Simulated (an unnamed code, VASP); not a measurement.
Two plane-wave programs on BP

```
B P
1.0
     0.07561    2.34393    2.34393
     2.34393    0.07561    2.34393
     2.34393    2.34393    0.07561
B P
1 1
Direct
  0.00071 0.00071 0.00071
  0.24929 0.24929 0.24929
```

Change from the starting cell: shear_111 strain +5.0%.

Alike in both runs: task single point; functional r2SCAN; k mesh 10 × 10 × 10; no spin polarisation.

|  | VASP | unnamed code |
| --- | --- | --- |
| version | VASP 6.6.1 | unnamed code |
| potentials or method | VASP PAW PBE potentials, release 64 (B, P) | plane waves, PAW |
| plane-wave cutoff (eV) | 520 | 500 |
| occupations | gaussian, width 0.01 eV | fixed |
| valence electrons in the cell | 8 | 8 |

```csv
,VASP,unnamed code,unnamed code less VASP
gap on the k mesh at the Fermi level (eV),1.33,1.30,-0.029
pressure (GPa),-7.7,-7.2,+0.46
"traceless stress, the component that is largest in VASP (GPa)",-5.76,-5.75,+0.011
rms of the force components (eV/Å),0.003,0.000,-0.0030
```

VASP's potentials were made for PBE, not for r2SCAN. Atom by atom the forces differ by 0.004 eV/Å (rms over components).

Time and hardware:

|  | VASP | unnamed code |
| --- | --- | --- |
| wall time | not given | 5.5 s |
| run on | 1 core | 4 threads |
| processor | Intel Xeon 6975P-C (Granite Rapids) | Intel Xeon at 2.5 GHz (Skylake/Cascade Lake) |
| launch command | `mpirun -np 1 vasp_std > vasp.out` | `dft run input.yaml --threads 4 --pin off --max-ram 4608MiB --backend cpu --events-out ev --progress --plain --runs-dir out` |

Each time is that of a single run on a shared host, so it is rough. A time includes anything else that the run computed. The unnamed code was a development build. These times show the scale of the cost.
